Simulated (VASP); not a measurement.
# TiSn2Te4 (P31m) in VASP: single point with PBE

Aim: the single point of TiSn2Te4 with PBE.

Everything below comes from runs of VASP 6.6.1. Logs are shortened: lines on timing, memory, paths and dates and some standing lists are left out, and cuts for length are marked.

## 1. The cell of the first run

The structure is trigonal, space group P31m (No. 157). Conventional cell: a = 7.305 Å, b = 7.305 Å, c = 5.362 Å, α = 90.00°, β = 90.00°, γ = 120.00°. Ti (site symmetry 3m) has 5 Te at 2.55 to 2.81 Å within 3.4 Å. Sn (site symmetry 3) has 3 Te at 2.98 Å within 3.9 Å. Within 3.7 Å of Te (site symmetry m) lie 1 Ti at 2.75 Å and 2 Sn at 2.98 Å and 1 Te at 3.65 Å. Te (site symmetry 3m) has 2 Ti at 2.55 to 2.81 Å within 3.4 Å.

The cell was generated, and may not be a known phase.

## 2. Single point, PBE

INCAR reads:

```
ALGO     = Normal         # electronic algorithm
EDIFF    = 1E-6           # SCF threshold, eV
ENCUT    = 500            # plane-wave cutoff, eV
GGA      = PE             # functional
GGA_COMPAT= F            
ISIF     = 2              # what is computed and relaxed
ISMEAR   = 0              # smearing method
LASPH    = T              # aspherical terms in the spheres
LCHARG   = F              # write CHGCAR
LREAL    = F              # projectors in reciprocal space
LWAVE    = F              # write WAVECAR
NBANDS   = 41             # bands
NELM     = 120            # most SCF steps
PREC     = Accurate       # precision mode
SIGMA    = 0.2            # smearing width, eV
```

KPOINTS reads:

```
k-points
0
Gamma
  3 3 3
```

POSCAR reads:

```
TiSn2Te4
1.0
    7.3052249866     -0.0000000033      0.0000000000
   -3.6526124904      6.3265104204      0.0000000000
    0.0000000000      0.0000000000      5.3616243390
Ti Sn Te
1 2 4
Direct
    0.0000000000      0.0000000000      0.1481875276
    0.3333333333      0.6666666667      0.8684622041
    0.6666666667      0.3333333333      0.8684622041
    0.6271300973      0.0000000000      0.2208939694
    0.0000000000      0.6271300973      0.2208939694
    0.3728699027      0.3728699027      0.2208939694
    0.0000000000      0.0000000000      0.6729470759
```

Potentials or basis: VASP PAW PBE potentials, release 64 (Ti_sv, Sn_d, Te).

Run with:

```sh
$ cat potpaw_PBE.64/Ti_sv/POTCAR potpaw_PBE.64/Sn_d/POTCAR potpaw_PBE.64/Te/POTCAR > POTCAR
$ mpirun -np 1 vasp_std > vasp.out
```

OUTCAR:

```text
EDIFF = 1E-6
   ENCUT = 500
   GGA = PE
   ISIF = 2
   ISMEAR = 0
   LASPH = T
   LREAL = F
   NELM = 120
   PREC = Accurate

 ion  position               nearest neighbor table
   1  0.000  0.000  0.148-   7 2.55   5 2.75   4 2.75   6 2.75   7 2.81
   2  0.333  0.667  0.868-   5 2.98   4 2.98   6 2.98
   3  0.667  0.333  0.868-   4 2.98   5 2.98   6 2.98
   4  0.627  0.000  0.221-   1 2.75   3 2.98   2 2.98   7 3.65
   5  0.000  0.627  0.221-   1 2.75   2 2.98   3 2.98   7 3.65
   6  0.373  0.373  0.221-   1 2.75   2 2.98   3 2.98   7 3.65
   7  0.000  0.000  0.673-   1 2.55   1 2.81   5 3.65   4 3.65   6 3.65

  LATTYP: Found a hexagonal cell.
 ALAT       =     7.3052249866
 C/A-ratio  =     0.7339437661

  Lattice vectors:

 A1 = (   7.3052249866,  -0.0000000033,   0.0000000000)
 A2 = (  -3.6526124904,   6.3265104204,   0.0000000000)
 A3 = (   0.0000000000,   0.0000000000,   5.3616243390)

Analysis of symmetry for initial positions (statically):
=====================================================================
 Subroutine PRICEL returns:
 Original cell was already a primitive cell.

 Routine SETGRP: Setting up the symmetry group for a
 hexagonal supercell.

 Subroutine GETGRP returns: Found  6 space group operations
 (whereof  6 operations were pure point group operations)
 out of a pool of 24 trial point group operations.

The static configuration has the point symmetry C_3v.

Analysis of symmetry for dynamics (positions and initial velocities):
=====================================================================
 Subroutine PRICEL returns:
 Original cell was already a primitive cell.

 Routine SETGRP: Setting up the symmetry group for a
 hexagonal supercell.

 Subroutine GETGRP returns: Found  6 space group operations
 (whereof  6 operations were pure point group operations)
 out of a pool of 24 trial point group operations.

The dynamic configuration has the point symmetry C_3v.

 Subroutine INISYM returns: Found  6 space group operations
 (whereof  6 operations are pure point group operations),
 and found     1 'primitive' translations

----------------------------------------------------------------------------------------

                                     Primitive cell

  volume of cell :     247.7960

  direct lattice vectors                    reciprocal lattice vectors
     7.305224987 -0.000000003  0.000000000     0.136888323  0.079032510  0.000000000
    -3.652612490  6.326510420  0.000000000     0.000000000  0.158065021  0.000000000
     0.000000000  0.000000000  5.361624339     0.000000000  0.000000000  0.186510642

  length of vectors
     7.305224987  7.305224987  5.361624339     0.158065021  0.158065021  0.186510642

  position of ions in fractional coordinates (direct lattice)
     0.000000000  0.000000000  0.148187528
     0.333333333  0.666666667  0.868462204
     0.666666667  0.333333333  0.868462204
     0.627130097  1.000000000  0.220893969
     1.000000000  0.627130097  0.220893969
     0.372869903  0.372869903  0.220893969
     0.000000000  0.000000000  0.672947076

  ion indices of the primitive-cell ions
   primitive index   ion index
                 1           1
                 2           2
                 3           3
                 4           4
                 5           5
                 6           6
                 7           7

----------------------------------------------------------------------------------------

 KPOINTS: k-points

Automatic generation of k-mesh.
 Grid dimensions read from file:
 generate k-points for:    3    3    3

 Generating k-lattice:

  Cartesian coordinates                     Fractional coordinates (reciprocal lattice)
     0.045629441  0.026344170  0.000000000     0.333333333 -0.000000000  0.000000000
     0.000000000  0.052688340  0.000000000    -0.000000000  0.333333333  0.000000000
     0.000000000  0.000000000  0.062170214     0.000000000  0.000000000  0.333333333

  Length of vectors
     0.052688340  0.052688340  0.062170214

  Shift w.r.t. Gamma in fractional coordinates (k-lattice)
     0.000000000  0.000000000  0.000000000

 Subroutine IBZKPT returns following result:
 ===========================================

 Found      7 irreducible k-points:

 Following reciprocal coordinates:
            Coordinates               Weight
  0.000000  0.000000  0.000000      1.000000
  0.333333  0.000000  0.000000      6.000000
  0.333333  0.333333  0.000000      2.000000
  0.000000  0.000000  0.333333      2.000000
  0.333333  0.000000  0.333333     12.000000
  0.333333  0.333333  0.333333      2.000000
 -0.333333 -0.333333  0.333333      2.000000
   k-points           NKPTS =      7   k-points in BZ     NKDIM =      7   number of bands    NBANDS=     41
   number of dos      NEDOS =    301   number of ions     NIONS =      7
   total plane-waves  NPLWV = 116640
   dimension x,y,z NGX =    54 NGY =   54 NGZ =   40
   dimension x,y,z NGXF=   108 NGYF=  108 NGZF=   80
   ions per type =               1   2   4
   NGX,Y,Z   is equivalent  to a cutoff of  12.29, 12.29, 12.40 a.u.
   NGXF,Y,Z  is equivalent  to a cutoff of  24.58, 24.58, 24.81 a.u.
 SYSTEM =  unknown system
   PREC   = accura    normal or accurate (medium, high low for compatibility)
   ISTART =      0    job   : 0-new  1-cont  2-samecut
   ICHARG =      2    charge: 1-file 2-atom 10-const
   ISPIN  =      1    spin polarized calculation?
   LNONCOLLINEAR =      F non collinear calculations
   LSORBIT =      F    spin-orbit coupling
   LASPH  =      T    aspherical Exc in radial PAW
   ENCUT  =  500.0 eV  36.75 Ry    6.06 a.u.  13.32 13.32  9.78*2*pi/ulx,y,z
   NELM   =    120;   NELMIN=  2; NELMDL= -5     # of ELM steps
   EDIFF  = 0.1E-05   stopping-criterion for ELM
   LREAL  =      F    real-space projection
   EDIFFG = 0.1E-04   stopping-criterion for IOM
   NSW    =      0    number of steps for IOM
   IBRION =     -1    ionic relax: 0-MD 1-quasi-New 2-CG
   NFREE  =      0    steps in history (QN), initial steepest desc. (CG)
   ISIF   =      2    stress and relaxation
   ISYM   =      2    0-nonsym 1-usesym 2-fastsym
   POTIM  = 0.5000    time-step for ionic-motion
   TEBEG  =    0.0;   TEEND  =   0.0 temperature during run
   PSTRESS=    0.0 pullay stress
   NELECT =      64.0000    total number of electrons
   NUPDOWN=      -1.0000    fix difference up-down
   EMIN   =  10.00;   EMAX   =-10.00  energy-range for DOS
   EFERMI =   0.00;   METHOD = LEGACY
   ISMEAR =     0;   SIGMA  =   0.20  broadening in eV -4-tet -1-fermi 0-gaus
   EFERMI_NEDOS =   21; number of points for ismear=-14 and -15
   IALGO  =     38    algorithm
   IMIX   =      4    mixing-type and parameters
     AMIX     =   0.40;   BMIX     =  1.00
     AMIX_MAG =   1.60;   BMIX_MAG =  1.00
  volume/ion in A,a.u.               =      35.40       238.89
  Fermi-wavevector in a.u.,A,eV,Ry     =   1.042566  1.970163 14.788760  1.086943
  Thomas-Fermi vector in A             =   2.177236
   LORBIT       =      0    0 simple, 1 ext, 2 COOP (PROOUT), +10 PAW based schemes
   GGA     = PE    functional components
   LHFCALC =     F    Hartree Fock is set to
   AEXX    =    0.0000 exact exchange contribution
   IVDW    =     0    specifies the selected vdW correction
   LEPSILON=     F    determine dielectric tensor
   LRPA    =     F    only Hartree local field effects (RPA)
 non-spin polarized calculation
 Gauss-broadening in eV      SIGMA  =   0.20
  energy-cutoff  :      500.00
  volume of cell :      247.80
 maximum number of plane-waves:      6313
 NGX is ok and might be reduce to    54

 number of electron      63.9999982 magnetization

 Free energy of the ion-electron system (eV)
  ---------------------------------------------------
  ext. energy  EPLUGINS =         0.00000000
  ---------------------------------------------------
  free energy    TOTEN  =       -30.02746627 eV

  energy without entropy =      -30.02211239  energy(sigma->0) =      -30.02478933

 E-fermi :   4.6446     XC(G=0):  -8.6936

 val. band max:        4.3055385154   @ k =   0.0000   0.0000   0.3333
 cond. band min:       4.9435808952   @ k =   0.0000   0.0000   0.0000
 fundamental gap:      0.6380423799
 Fermi energy:         4.6445602750

 k-point     1 :       0.0000    0.0000    0.0000
  band No.  band energies     occupation
      1     -52.9694      2.00000
      2     -29.2282      2.00000
      3     -29.2237      2.00000
      4     -29.2237      2.00000
      5     -16.7503      2.00000
      6     -16.7503      2.00000
[... 33 lines left out ...]
     40       6.6178      0.00000
     41       7.5403      0.00000

 k-point     2 :       0.3333    0.0000    0.0000
  band No.  band energies     occupation
      1     -52.9694      2.00000
      2     -29.2282      2.00000
      3     -29.2237      2.00000
      4     -29.2237      2.00000
      5     -16.7522      2.00000
      6     -16.7504      2.00000
[... 33 lines left out ...]
     40       7.1866      0.00000
     41       7.5721      0.00000

 k-point     3 :       0.3333    0.3333    0.0000
  band No.  band energies     occupation
      1     -52.9694      2.00000
      2     -29.2282      2.00000
      3     -29.2237      2.00000
      4     -29.2237      2.00000
      5     -16.7539      2.00000
      6     -16.7468      2.00000
[... 33 lines left out ...]
     40       7.1143      0.00000
     41       7.8407      0.00000

 k-point     4 :       0.0000    0.0000    0.3333
  band No.  band energies     occupation
      1     -52.9695      2.00000
      2     -29.2269      2.00000
      3     -29.2236      2.00000
      4     -29.2236      2.00000
      5     -16.7503      2.00000
      6     -16.7503      2.00000
[... 33 lines left out ...]
     40       7.8701      0.00000
     41       8.0184      0.00000

 k-point     5 :       0.3333    0.0000    0.3333
  band No.  band energies     occupation
      1     -52.9695      2.00000
      2     -29.2269      2.00000
      3     -29.2236      2.00000
      4     -29.2236      2.00000
      5     -16.7522      2.00000
      6     -16.7504      2.00000
[... 33 lines left out ...]
     40       7.5088      0.00000
     41       7.9550      0.00000

 k-point     6 :       0.3333    0.3333    0.3333
  band No.  band energies     occupation
      1     -52.9695      2.00000
      2     -29.2269      2.00000
      3     -29.2236      2.00000
      4     -29.2236      2.00000
      5     -16.7539      2.00000
      6     -16.7468      2.00000
[... 33 lines left out ...]
     40       7.5896      0.00000
     41       7.8288      0.00000

 k-point     7 :      -0.3333   -0.3333    0.3333
  band No.  band energies     occupation
      1     -52.9695      2.00000
      2     -29.2269      2.00000
      3     -29.2236      2.00000
      4     -29.2236      2.00000
      5     -16.7539      2.00000
      6     -16.7468      2.00000
[... 33 lines left out ...]
     40       7.5976      0.00000
     41       7.7444      0.00000

------------------------ aborting loop because EDIFF is reached ----------------------------------------

  FORCE on cell =-STRESS in cart. coord.  units (eV):
  Direction    XX          YY          ZZ          XY          YZ          ZX
  --------------------------------------------------------------------------------------
  -------------------------------------------------------------------------------------
  Total        0.7794420      0.7794420     -0.0440738      0.0000000     -0.0000000      0.0000000
  in kB        5.0396476      5.0396476     -0.2849686      0.0000000     -0.0000000      0.0000000
  external PRESSURE =       3.2647755 kB  Pullay stress =       0.0000000 kB

 VOLUME and BASIS-vectors are now :
 -----------------------------------------------------------------------------
  energy-cutoff  :      500.00
  volume of cell :      247.80
      direct lattice vectors                 reciprocal lattice vectors
     7.305224987 -0.000000003  0.000000000     0.136888323  0.079032510  0.000000000
    -3.652612490  6.326510420  0.000000000     0.000000000  0.158065021  0.000000000
     0.000000000  0.000000000  5.361624339     0.000000000  0.000000000  0.186510642

 POSITION                                       TOTAL-FORCE (eV/Angst)
 -----------------------------------------------------------------------------------
      0.00000      0.00000      0.79453        -0.000000      0.000000      0.008429
      0.00000      4.21767      4.65637        -0.000000      0.000000     -0.016399
      3.65261      2.10884      4.65637        -0.000000      0.000000     -0.016399
      4.58133     -0.00000      1.18435         0.017235     -0.000000      0.004967
     -2.29066      3.96755      1.18435        -0.008618      0.014926      0.004967
      1.36195      2.35897      1.18435        -0.008618     -0.014926      0.004967
      0.00000      0.00000      3.60809        -0.000000      0.000000      0.009467
 -----------------------------------------------------------------------------------
    total drift:                               -0.000002     -0.000004      0.000340

  FREE ENERGIE OF THE ION-ELECTRON SYSTEM (eV)
  ---------------------------------------------------
  free  energy   TOTEN  =       -30.0274662676 eV

  energy  without entropy=      -30.0221123944  energy(sigma->0) =      -30.02478933
```

Run time: 2.4 min. Hardware: 1 thread of Intel Xeon (Emerald Rapids), shared host; peak memory 0.36 GiB.

What came out:

* Free energy: -30.0275 eV
* Pressure: 0.3 GPa
* Largest force: 0.018 eV/Å
* Band gap on the k mesh: 0.64 eV (least direct gap 0.91 eV)

Forces in eV/Å, atoms in the order of the input:
```
Ti   0.000  0.000  0.008
Sn   0.000  0.000 -0.016
Sn   0.000  0.000 -0.016
Te   0.017  0.000  0.005
Te  -0.009  0.015  0.005
Te  -0.009 -0.015  0.005
Te   0.000  0.000  0.009
```

Stress tensor (GPa, compression positive):
```
 0.50  0.00  0.00
 0.00  0.50  0.00
 0.00  0.00 -0.03
```

Caveat: spin-orbit coupling is left out, which moves the levels of the heavy elements. A k mesh can miss the band edges.
